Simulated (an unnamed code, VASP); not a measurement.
## Sc4Al in VASP and in the unnamed code

Contents of INCAR:

```
SYSTEM = Sc4Al
ALGO = Fast
EDIFF = 1E-6
EDIFFG = -0.04
ENCUT = 600
GGA = PE
IBRION = 2
ISIF = 3
ISMEAR = 0
LASPH = .True.
LCHARG = .False.
LREAL = .False.
LWAVE = .False.
NELM = 100
NSW = 90
PREC = Accurate
SIGMA = 0.1
```

KPOINTS

```
k-points
0
Gamma
  6 6 6
  0 0 0
```

POSCAR

```
Sc4Al
1.0
    2.3299256300      1.3451831900      4.7559407900
   -2.3299256300      1.3451831900      4.7559407900
    0.0000000000     -2.6903663800      4.7559407900
Sc Al
4 1
Direct
    0.7000000000      0.7000000000      0.7000000000
    0.1000000000      0.1000000000      0.1000000000
    0.9000000000      0.9000000000      0.9000000000
    0.3000000000      0.3000000000      0.3000000000
    0.5000000000      0.5000000000      0.5000000000
```

Input for the unnamed code:

```yaml
crystal:
  lattice:
    - [2.32992563, 1.34518319, 4.75594079]
    - [-2.32992563, 1.34518319, 4.75594079]
    - [0.0, -2.69036638, 4.75594079]
  atoms:
    - { symbol: Sc, position: [0.7, 0.7, 0.7] }
    - { symbol: Sc, position: [0.1, 0.1, 0.1] }
    - { symbol: Sc, position: [0.9, 0.9, 0.9] }
    - { symbol: Sc, position: [0.3, 0.3, 0.3] }
    - { symbol: Al, position: [0.5, 0.5, 0.5] }
basis:
  ecutwfc: 420
kpoints:
  mp_grid: { grid: [6, 6, 6] }
hamiltonian:
  xc: pbe
scf:
  occupations: { method: gaussian, width: 0.1 }
  lower_state_search: "off"
output:
  forces: true
  stress: true
  eigenvalues: true
relax:
  adjacent_minimum: "off"
  f_tol: 0.04
  max_steps: 70
  cell: { stress_tol: 0.4 }
```

Alike in both runs: task relaxation of cell and atoms; functional PBE; k mesh 6 × 6 × 6; occupations gaussian, width 0.1 eV; no spin polarisation.

```csv
,VASP,unnamed code
version,VASP 6.6.1,unnamed code
potentials or method,"VASP PAW PBE potentials, release 64 (Sc_sv, Al), cutoff 600 eV","scalar-relativistic, plane waves, PAW"
valence electrons in the cell,47,47
```

The unnamed code gave:

```
gap on the k mesh at the Fermi level, each at its own relaxed structure (eV)  : none
relaxed volume (Å³/atom)                                                      : 22.29
relaxed length of the cell vector where the two differ most in proportion (Å) : 5.988
```

Problem. Estimate VASP's values.

Solution. gap on the k mesh at the Fermi level, each at its own relaxed structure (eV): none; relaxed volume (Å³/atom): 22.37; relaxed length of the cell vector where the two differ most in proportion (Å): 5.996.

A gap of «none» marks a metal or a gap that the smearing closes.

Noted on VASP's run: the volume moved by over 15 %.

Time and hardware:

- unnamed code: 9.2 s of wall time on 1 thread of an AMD EPYC 9R45 (Zen 5), started by `dft run input.yaml --threads 1 --pin off --max-ram 2560MiB --backend cpu --events-out ev --progress --plain --runs-dir out`.

Each run was timed once on a shared host, so it is rough. The unnamed code's time covers its whole relaxation, of 5 steps. The unnamed code was a development build.
